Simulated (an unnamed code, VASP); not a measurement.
Ag in VASP and in the unnamed code

The input INCAR:

```
SYSTEM = Ag
ALGO = Normal
EDIFF = 1E-7
EDIFFG = -0.04
ENCUT = 500
GGA = PS
GGA_COMPAT = .FALSE.
IBRION = 2
ISIF = 3
ISMEAR = 0
LASPH = .TRUE.
LCHARG = .FALSE.
LREAL = .FALSE.
LWAVE = .FALSE.
NELM = 120
NELMIN = 4
NSW = 90
PREC = Accurate
SIGMA = 0.1
```

Contents of KPOINTS:

```
k-points
0
G
  9 9 9
  0 0 0
```

File POSCAR:

```
Ag
1.0
    1.5515052915      0.8957619977      2.0035039937
   -1.5515052915      0.8957619977      2.0035039937
    0.0000000000     -1.7915239954      2.0035039937
Ag
1
Direct
    0.0000000000      0.0000000000      0.0000000000
```

Input for the unnamed code:

```yaml
crystal:
  lattice:
    - [1.5515052915, 0.8957619977, 2.0035039937]
    - [-1.5515052915, 0.8957619977, 2.0035039937]
    - [0.0, -1.7915239954, 2.0035039937]
  atoms:
    - { symbol: Ag, position: [0.0, 0.0, 0.0] }
basis:
  ecutwfc: 420
kpoints:
  mp_grid: { grid: [9, 9, 9] }
hamiltonian:
  xc: pbesol
scf:
  occupations: { method: gaussian, width: 0.1 }
  lower_state_search: "off"
output:
  forces: true
  stress: true
  eigenvalues: true
relax:
  adjacent_minimum: "off"
  f_tol: 0.04
  max_steps: 70
  cell: { stress_tol: 0.4 }
```

Alike in both runs: task relaxation of cell and atoms; functional PBEsol; k mesh 9 × 9 × 9; occupations gaussian, width 0.1 eV; no spin polarisation.

|  | VASP | unnamed code |
| --- | --- | --- |
| version | VASP 6.6.1 | unnamed code |
| potentials or method | VASP PAW PBE potentials, release 64 (Ag), cutoff 500 eV | scalar-relativistic, plane waves, PAW |
| valence electrons in the cell | 11 | 19 |

|  | VASP | unnamed code | unnamed code less VASP |
| --- | --- | --- | --- |
| gap on the k mesh at the Fermi level, each at its own relaxed structure (eV) | none | none | - |
| relaxed volume (Å³/atom) | 16.59 | 16.62 | +0.025 |
| relaxed cell length with the largest relative difference (Å) | 2.861 | 2.862 | +0.0008 |

VASP's potentials were made for PBE, not for PBEsol. A gap of «none» marks a metal or a gap that the smearing closes. VASP's potentials hold 11 valence electrons a cell and the unnamed code's 19, so a difference there can come from the potentials and not from the codes.
